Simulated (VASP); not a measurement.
# GaN (P3m1) in VASP: a series of runs

GaN is run at these levels: r2SCAN; tasks: single point.

All numbers are computed with VASP 6.6.1; they aren't measurements. Logs are shortened: lines on timing, memory, paths and dates and some standing lists are left out, and cuts for length are marked.

### Step 1. The cell of the first run

Symmetry: P3m1, No. 156, trigonal system. Conventional cell: a = 3.180 Å, b = 3.180 Å, c = 10.832 Å, α = 90.00°, β = 90.00°, γ = 120.00°. Within 2.6 Å of Ga (site symmetry 3m) lie 4 N at 1.94 to 1.95 Å. Within 2.6 Å of Ga (site symmetry 3m) lie 4 N at 1.94 to 1.95 Å. Within 2.6 Å of Ga (site symmetry 3m) lie 4 N at 1.95 to 2.44 Å. Within 2.6 Å of Ga (site symmetry 3m) lie 4 N at 1.94 to 1.95 Å. N (site symmetry 3m) has 4 Ga at 1.94 to 1.95 Å within 2.6 Å. N (site symmetry 3m) has 4 Ga at 1.94 to 1.95 Å within 2.6 Å. N (site symmetry 3m) has 4 Ga at 1.95 to 2.44 Å within 2.6 Å. N (site symmetry 3m) has 4 Ga at 1.94 to 1.95 Å within 2.6 Å.

### Step 2. Single point, r2SCAN (the distance across one plane changed)

The input, POSCAR:

```
GaN
1.0
   -3.1799996605      0.0000000000      0.0000000000
   -1.5899998302     -2.7539604900      0.0000000000
    0.0000000000      0.0000000000     10.8320000000
Ga N
4 4
Direct
    0.3333333333      0.3333333333      0.6259578102
    0.3333333333      0.3333333333      0.1490375739
    0.6666666667      0.6666666667      0.8644179284
    0.6666666667      0.6666666667      0.3874976920
    0.3333333333      0.3333333333      0.8048028988
    0.3333333333      0.3333333333      0.3278826625
    0.6666666667      0.6666666667      0.0894225443
    0.6666666667      0.6666666667      0.5663427806
```

The input, INCAR.step1:

```
SYSTEM = GaN
PREC     = Accurate       ! precision mode
ENCUT    = 520            ! plane-wave cutoff, eV
ISMEAR   = 0              ! smearing method
SIGMA    = 0.05           ! smearing width, eV
LREAL    = .False.        ! projectors in reciprocal space
LASPH    = .True.         ! aspherical terms in the spheres
NELM     = 60             ! most SCF steps
NBANDS   = 46             ! bands
GGA      = PE             ! functional
ALGO     = Normal         ! electronic algorithm
EDIFF    = 1E-4           ! SCF threshold, eV
LWAVE    = .True.         ! write WAVECAR
LCHARG   = .False.        ! write CHGCAR
```

The input, INCAR.step2:

```
SYSTEM = GaN
PREC     = Accurate       ! precision mode
ENCUT    = 520            ! plane-wave cutoff, eV
EDIFF    = 1E-7           ! SCF threshold, eV
ISMEAR   = 0              ! smearing method
SIGMA    = 0.05           ! smearing width, eV
LREAL    = .False.        ! projectors in reciprocal space
LASPH    = .True.         ! aspherical terms in the spheres
NELM     = 60             ! most SCF steps
ALGO     = Normal         ! electronic algorithm
ISIF     = 2              ! what is computed and relaxed
LWAVE    = .False.        ! write WAVECAR
LCHARG   = .True.         ! write CHGCAR
METAGGA  = R2SCAN         ! meta-GGA
LMIXTAU  = .True.       
LELF     = .True.         ! ELF
LVHAR    = .True.       
NBANDS   = 46             ! bands
ISTART   = 1
```

The input, KPOINTS:

```
regular mesh
0
Gamma
  10 10 3
  0 0 0
```

Potentials or basis: VASP PAW PBE potentials, release 64 (Ga_d, N).

Started as:

```
cat potpaw_PBE.64/Ga_d/POTCAR potpaw_PBE.64/N/POTCAR > POTCAR
cp INCAR.step1 INCAR
mpirun -np 1 vasp_std > vasp.out
cp INCAR.step2 INCAR
mpirun -np 1 vasp_std > vasp.out
```

OUTCAR:

```text
SYSTEM = GaN
   PREC = Accurate
   ENCUT = 520
   EDIFF = 1E-7
   ISMEAR = 0
   LREAL = .False.
   LASPH = .True.
   NELM = 60
   ISIF = 2
   METAGGA = R2SCAN
   ISTART = 1

 ion  position               nearest neighbor table
   1  0.333  0.333  0.626-   5 1.94   8 1.95   8 1.95   8 1.95
   2  0.333  0.333  0.149-   6 1.94   7 1.95   7 1.95   7 1.95
   3  0.667  0.667  0.864-   5 1.95   5 1.95   5 1.95
   4  0.667  0.667  0.387-   8 1.94   6 1.95   6 1.95   6 1.95
   5  0.333  0.333  0.805-   1 1.94   3 1.95   3 1.95   3 1.95
   6  0.333  0.333  0.328-   2 1.94   4 1.95   4 1.95   4 1.95
   7  0.667  0.667  0.089-   2 1.95   2 1.95   2 1.95
   8  0.667  0.667  0.566-   4 1.94   1 1.95   1 1.95   1 1.95

  LATTYP: Found a hexagonal cell.
 ALAT       =     3.1799996605
 C/A-ratio  =     3.4062896719

  Lattice vectors:

 A1 = (   1.5899998302,   2.7539604900,   0.0000000000)
 A2 = (  -3.1799996605,   0.0000000000,   0.0000000000)
 A3 = (   0.0000000000,   0.0000000000,  10.8320000000)

Analysis of symmetry for initial positions (statically):
=====================================================================
 Subroutine PRICEL returns:
 Original cell was already a primitive cell.

 Routine SETGRP: Setting up the symmetry group for a
 hexagonal supercell.

 Subroutine GETGRP returns: Found  6 space group operations
 (whereof  6 operations were pure point group operations)
 out of a pool of 24 trial point group operations.

The static configuration has the point symmetry C_3v.

Analysis of symmetry for dynamics (positions and initial velocities):
=====================================================================
 Subroutine PRICEL returns:
 Original cell was already a primitive cell.

 Routine SETGRP: Setting up the symmetry group for a
 hexagonal supercell.

 Subroutine GETGRP returns: Found  6 space group operations
 (whereof  6 operations were pure point group operations)
 out of a pool of 24 trial point group operations.

The dynamic configuration has the point symmetry C_3v.

 Subroutine INISYM returns: Found  6 space group operations
 (whereof  6 operations are pure point group operations),
 and found     1 'primitive' translations

----------------------------------------------------------------------------------------

                                     Primitive cell
[... 101 lines left out ...]
   ENCUT  =  520.0 eV  38.22 Ry    6.18 a.u.   5.91  5.91 20.14*2*pi/ulx,y,z
   NELM   =     60;   NELMIN=  2; NELMDL=  0     # of ELM steps
   EDIFF  = 0.1E-06   stopping-criterion for ELM
   LREAL  =      F    real-space projection
   EDIFFG = 0.1E-05   stopping-criterion for IOM
   NSW    =      0    number of steps for IOM
   IBRION =     -1    ionic relax: 0-MD 1-quasi-New 2-CG
   NFREE  =      0    steps in history (QN), initial steepest desc. (CG)
   ISIF   =      2    stress and relaxation
   ISYM   =      2    0-nonsym 1-usesym 2-fastsym
   POTIM  = 0.5000    time-step for ionic-motion
   TEBEG  =    0.0;   TEEND  =   0.0 temperature during run
   PSTRESS=    0.0 pullay stress
   NELECT =      72.0000    total number of electrons
   NUPDOWN=      -1.0000    fix difference up-down
   EMIN   =  10.00;   EMAX   =-10.00  energy-range for DOS
   EFERMI =   0.00;   METHOD = LEGACY
   ISMEAR =     0;   SIGMA  =   0.05  broadening in eV -4-tet -1-fermi 0-gaus
   EFERMI_NEDOS =   21; number of points for ismear=-14 and -15
   IALGO  =     38    algorithm
   IMIX   =      4    mixing-type and parameters
     AMIX     =   0.40;   BMIX     =  1.00
     AMIX_MAG =   1.60;   BMIX_MAG =  1.00
  volume/ion in A,a.u.               =      11.86        80.02
  Fermi-wavevector in a.u.,A,eV,Ry     =   1.493326  2.821976 30.341284  2.230021
  Thomas-Fermi vector in A             =   2.605740
   LORBIT       =      0    0 simple, 1 ext, 2 COOP (PROOUT), +10 PAW based schemes
   METAGGA = R2SCAN    functional components
   LHFCALC =     F    Hartree Fock is set to
   AEXX    =    0.0000 exact exchange contribution
   IVDW    =     0    specifies the selected vdW correction
   LEPSILON=     F    determine dielectric tensor
   LRPA    =     F    only Hartree local field effects (RPA)
 non-spin polarized calculation
 Gauss-broadening in eV      SIGMA  =   0.05
  energy-cutoff  :      520.00
  volume of cell :       94.86
 maximum number of plane-waves:      2572
   NGX = 11   NGY = 11   NGZ = 41

 number of electron      72.0000008 magnetization

 Free energy of the ion-electron system (eV)
  ---------------------------------------------------
  ext. energy  EPLUGINS =         0.00000000
  ---------------------------------------------------
  free energy    TOTEN  =       -86.79281412 eV

  energy without entropy =      -86.79281412  energy(sigma->0) =      -86.79281412

 E-fermi :   5.5774     XC(G=0): -12.3992

 val. band max:        5.3373557527   @ k =   0.0000   0.0000   0.0000
 cond. band min:       6.4143794408   @ k =   0.0000   0.0000   0.0000
 fundamental gap:      1.0770236881
 Fermi energy:         5.5774400348

 k-point     1 :       0.0000    0.0000    0.0000
  band No.  band energies     occupation
      1     -12.4793      2.00000
      2     -11.8950      2.00000
      3     -11.3438      2.00000
      4     -10.2657      2.00000
      5      -9.8812      2.00000
      6      -9.8812      2.00000
[... 1165 lines left out ...]
     45      14.6605      0.00000
     46      15.5028      0.00000

 [... further k-points ...]
[... 5 lines left out ...]
  --------------------------------------------------------------------------------------
  -------------------------------------------------------------------------------------
  Total        0.2866298      0.2866298     -4.3521220     -0.0000000      0.0000000      0.0000000
  in kB        4.8410380      4.8410380    -73.5052257     -0.0000000      0.0000000      0.0000000
  external PRESSURE =     -21.2743833 kB  Pullay stress =       0.0000000 kB

 VOLUME and BASIS-vectors are now :
 -----------------------------------------------------------------------------
  energy-cutoff  :      520.00
  volume of cell :       94.86
      direct lattice vectors                 reciprocal lattice vectors
    -3.179999661  0.000000000  0.000000000    -0.314465442  0.181556708  0.000000000
    -1.589999830 -2.753960490  0.000000000     0.000000000 -0.363113416  0.000000000
     0.000000000  0.000000000 10.832000000     0.000000000  0.000000000  0.092319055

 POSITION                                       TOTAL-FORCE (eV/Angst)
 -----------------------------------------------------------------------------------
     -1.59000     -0.91799      6.78038        -0.000000     -0.000000     -0.689428
     -1.59000     -0.91799      1.61438         0.000000      0.000000     -1.437201
     -3.18000     -1.83597      9.36338         0.000000     -0.000000      2.052080
     -3.18000     -1.83597      4.19737        -0.000000      0.000000     -0.699130
     -1.59000     -0.91799      8.71762         0.000000      0.000000      0.862189
     -1.59000     -0.91799      3.55163         0.000000      0.000000      0.737461
     -3.18000     -1.83597      0.96862         0.000000      0.000000     -1.507535
     -3.18000     -1.83597      6.13462         0.000000      0.000000      0.681563
 -----------------------------------------------------------------------------------
    total drift:                                0.000002      0.000001      0.069659

  FREE ENERGIE OF THE ION-ELECTRON SYSTEM (eV)
  ---------------------------------------------------
  free  energy   TOTEN  =       -86.7928141237 eV

  energy  without entropy=      -86.7928141237  energy(sigma->0) =      -86.79281412
```

OUTCAR.step1:

```text
SYSTEM = GaN
   PREC = Accurate
   ENCUT = 520
   ISMEAR = 0
   LREAL = .False.
   LASPH = .True.
   NELM = 60
[... 1420 lines left out ...]
     -1.59000     -0.91799      3.55163        -0.000000      0.000000      0.701202
     -3.18000     -1.83597      0.96862         0.000000      0.000000     -1.521362
     -3.18000     -1.83597      6.13462         0.000000      0.000000      0.640015
 -----------------------------------------------------------------------------------
    total drift:                               -0.000001     -0.000001      0.003616

  FREE ENERGIE OF THE ION-ELECTRON SYSTEM (eV)
  ---------------------------------------------------
  free  energy   TOTEN  =       -47.8817303842 eV

  energy  without entropy=      -47.8817303842  energy(sigma->0) =      -47.88173038
```

OSZICAR.step1:

```text
N       E                     dE             d eps       ncg     rms          rms(c)
DAV:   1     0.794658096884E+03    0.79466E+03   -0.32998E+04  3752   0.289E+03
DAV:   2     0.104033495276E+03   -0.69062E+03   -0.65412E+03  3424   0.709E+02
DAV:   3    -0.439755618804E+02   -0.14801E+03   -0.14348E+03  3886   0.219E+02
DAV:   4    -0.557113404393E+02   -0.11736E+02   -0.11613E+02  4184   0.643E+01
DAV:   5    -0.560969252007E+02   -0.38558E+00   -0.38489E+00  4108   0.119E+01    0.155E+01
DAV:   6    -0.476059515026E+02    0.84910E+01   -0.27046E+01  6018   0.636E+01    0.432E+00
DAV:   7    -0.479373576228E+02   -0.33141E+00   -0.44403E+00  3730   0.122E+01    0.391E+00
DAV:   8    -0.478897798573E+02    0.47578E-01   -0.32645E-01  5254   0.873E+00    0.138E+00
DAV:   9    -0.478800186973E+02    0.97612E-02   -0.96417E-02  4818   0.428E+00    0.516E-01
DAV:  10    -0.478816198289E+02   -0.16011E-02   -0.25046E-02  3816   0.131E+00    0.313E-01
DAV:  11    -0.478815373810E+02    0.82448E-04   -0.32703E-03  4804   0.868E-01    0.108E-01
DAV:  12    -0.478816977203E+02   -0.16034E-03   -0.11673E-03  4290   0.334E-01    0.465E-02
DAV:  13    -0.478817303842E+02   -0.32664E-04   -0.29244E-04  3134   0.152E-01
   1 F= -.47881730E+02 E0= -.47881730E+02  d E =-.635008E-13
```

Run time: 7.6 min. Hardware: 1 thread of Intel Xeon Platinum 8488C (Sapphire Rapids), shared host; peak memory 0.28 GiB.

Results:

| Item | Value |
| --- | --- |
| Free energy | -86.7928 eV |
| Pressure | -2.1 GPa |
| Largest force | 2.052 eV/Å |
| Band gap on the k mesh | 1.08 eV |

Forces in eV/Å, atoms in the order of the input:
```
Ga   0.000  0.000 -0.689
Ga   0.000  0.000 -1.437
Ga   0.000  0.000  2.052
Ga   0.000  0.000 -0.699
N    0.000  0.000  0.862
N    0.000  0.000  0.737
N    0.000  0.000 -1.508
N    0.000  0.000  0.682
```

Caveat: the cell differs from its parent crystal (the distance across one plane changed); the PAW data sets were made with another functional, which shifts forces and pressure a little.

(Part 1 of 2 ends here.)
